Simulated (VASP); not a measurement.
# ZnClF: single point with PBE

Slab: ZnClF, a slab with vacuum.

```xyz
3
Lattice="3.3527 0.0000 0.0000 -1.6764 2.9035 0.0000 0.0000 0.0000 28.3494" Properties=species:S:1:pos:R:3 pbc="T T T"
Zn    0.0000    0.0000    9.1720
F     0.0000    1.9357   10.0693
Cl    1.6764    0.9678    7.7586
```

| Quantity | Value |
| --- | --- |
| Program | VASP 6.6.1 |
| Task | single point |
| Functional | PBE |
| Potentials or basis | VASP PAW PBE potentials, release 64 (Zn, F, Cl) |
| Cutoff | 520 eV |
| k mesh | 12 × 12 × 1 |
| Occupations | fermi-dirac, width 0.02 eV |
| Spin | no spin polarisation |
| Dipole correction | yes |
| Further INCAR settings | ALGO = Normal; EDIFF = 1e-06; NBANDS = 20 |

```yaml
Largest_force: 0.316 eV/Å
Band_gap_on_the_k_mesh: 3.49 eV, direct
```

Forces on the atoms (eV/Å):
```
Zn   0.000  0.000 -0.030
F    0.000  0.000  0.316
Cl   0.000  0.000 -0.286
```

Levels at points of the mesh, in eV from the valence-band top:
```tsv
k point	band 9	band 10	band 11	band 12	band 13	band 14	band 15	band 16	band 17	band 18
(0.00, 0.00, 0.00)	-2.32	-2.32	-1.92	0.00	0.00	3.49	6.69	7.24	7.46	7.54
(0.50, 0.00, 0.00)	-3.82	-3.13	-2.47	-1.00	-0.49	5.26	7.77	9.20	10.10	11.14
```

Run time: 3.3 min on 1 thread of Intel(R) Xeon(R) Platinum 8259CL CPU @ 2.50GHz (Skylake/Cascade Lake), on a shared host, peak memory 0.44 GiB.
